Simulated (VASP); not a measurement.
Input of a VASP 6.6.1 run:

INCAR

```
SYSTEM = CdF3
  PREC = Accurate
  ENCUT = 520
  EDIFF = 1E-6
  ISMEAR = 0
  SIGMA = 0.1
  LREAL = .False.
  LASPH = .True.
  NELM = 150
  ALGO = Normal
  ISIF = 2
  LWAVE = .False.
  LCHARG = .False.
  ISPIN = 2
  MAGMOM = 0 0.24 0.24 0.63
  LORBIT = 11
  GGA = PS
  NBANDS = 28
```

KPOINTS

```
regular mesh
0
Gamma
  12 12 12
  0 0 0
```

File POSCAR:

```
CdF3
1.0
    0.0000000000      2.9079915891      2.9079915891
    2.9079915891      0.0000000000      2.9079915891
    2.9079915891      2.9079915891      0.0000000000
Cd F
1 3
Direct
    0.0000000000      0.0000000000      0.0000000000
    0.2500000000      0.2500000000      0.2500000000
    0.7500000000      0.7500000000      0.7500000000
    0.5000000000      0.5000000000      0.5000000000
```

Potentials or basis: VASP PAW PBE potentials, release 64 (Cd, F).

Command:

```bash
$ cat potpaw_PBE.64/Cd/POTCAR potpaw_PBE.64/F/POTCAR > POTCAR
$ mpirun -np 1 vasp_std > vasp.out
```

Question: Estimate the pressure.

Answer: -10.3 GPa.

Question: What does it give for the site moments?

Answer: Cd +0.00; F +0.20, +0.52 (each value once) μB.

Question: What does it give for the band gap on the k mesh?

Answer: Zero (filled and empty bands overlap).

Caveat: the cell differs from its parent crystal (Hg replaced by Cd, lengths x 1.024, strained); the cell stands under tension; the PAW data sets were made with another functional, which shifts forces and pressure a little.

Run time: the PBEsol single point behind this (4 atoms in its input) needed 2.4 min on one MPI rank of Intel Xeon Platinum 8259CL (Skylake/Cascade Lake). The host was shared with other jobs, which can slow a run.
